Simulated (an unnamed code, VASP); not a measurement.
# Cu3O2: VASP beside the unnamed code

```
CELL_PARAMETERS angstrom
2.96253 1.71042 2.19771
-2.96253 1.71042 2.19771
0.00000 -3.42083 2.19771
ATOMIC_POSITIONS crystal
Cu 0.00000 0.50000 0.50000
Cu 0.50000 0.00000 0.50000
Cu 0.50000 0.50000 0.00000
O 0.23693 0.23693 0.23693
O 0.76307 0.76307 0.76307
```

Change from the starting cell: species swapped into the Ni3Se2 type (R32, No. 155).

Alike in both runs: functional PBE; k mesh 12 × 12 × 12; occupations gaussian, width 0.1 eV; no spin polarisation.

The unnamed code relaxed the structure, and its values are those at the end. VASP's run is a single point on that final structure, the one shown.

```csv
,VASP,unnamed code
version,VASP 6.6.1,unnamed code
potentials or method,"VASP PAW PBE potentials, release 64 (Cu, O)","scalar-relativistic, plane waves, PAW"
plane-wave cutoff (eV),520,420
valence electrons in the cell,45,69
```

The unnamed code gave:

* gap on the k mesh at the Fermi level (eV): none
* pressure (GPa): 0.0
* rms of the force components (eV/Å): 0.001

Which values does VASP return?

gap on the k mesh at the Fermi level (eV): none; pressure (GPa): 0.9; rms of the force components (eV/Å): 0.030.

A gap of «none» marks a metal or a gap that the smearing closes. VASP's potentials hold 45 valence electrons a cell and the unnamed code's 69, so a difference there can come from the potentials and not from the codes.

Run times:

- unnamed code: 114 s of wall time on 1 thread of an Arm Neoverse V2, started by `dft run input.yaml --threads 1 --pin off --max-ram 2560MiB --backend cpu --events-out ev --progress --plain --runs-dir out`.

Each run was timed once on a host shared with other jobs, which can slow it. The unnamed code's time covers its whole relaxation, of 4 steps. The unnamed code was a development build.
